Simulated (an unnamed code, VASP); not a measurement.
GaGe: VASP beside the unnamed code

```xyz
2
Lattice="0.0000 3.0708 3.0708 3.0708 0.0000 3.0708 3.0708 3.0708 0.0000" Properties=species:S:1:pos:R:3 pbc="T T T"
Ga    4.6063    4.6063    4.6063
Ge    0.0000    0.0000    0.0000
```

Alike in both runs: task single point; functional revPBE; k mesh 4 × 4 × 4; occupations methfessel-paxton of order 1, width 0.01 eV; no spin polarisation.

|  | VASP | unnamed code |
| --- | --- | --- |
| version | VASP 6.6.1 | unnamed code |
| potentials or method | VASP PAW PBE potentials, release 64 (Ga_d, Ge_d) | scalar-relativistic, plane waves, PAW |
| plane-wave cutoff (eV) | 500 | 420 |
| valence electrons in the cell | 27 | 27 |

The unnamed code gave:

| Quantity | Value |
| --- | --- |
| gap on the k mesh at the Fermi level (eV) | none |
| pressure (GPa) | -5.1 |

**Question.** What did VASP give for the same quantities?

**Answer.** gap on the k mesh at the Fermi level (eV): none; pressure (GPa): -5.2.

VASP's potentials were made for PBE, not for revPBE. A gap of «none» marks a metal or a gap that the smearing closes. The functional is the same, so the differences come from potentials, cutoffs and numerics.

The k mesh is coarse, so the values compare programs but aren't converged.

Run times:

|  | VASP | unnamed code |
| --- | --- | --- |
| wall time | not given | 3.2 s |
| run on | 1 core | 1 thread |
| processor | Intel Xeon 8481C | not recorded |
| launch command | `mpirun -np 1 vasp_std > vasp.out` | `dft run input.yaml --threads 1 --pin off --max-ram 1331MiB --backend cpu --events-out ev --progress --plain --runs-dir out` |

Each run was timed once on a shared host, so it is rough. A time includes anything else that the run computed. The unnamed code was a development build. These times show the scale of the cost.
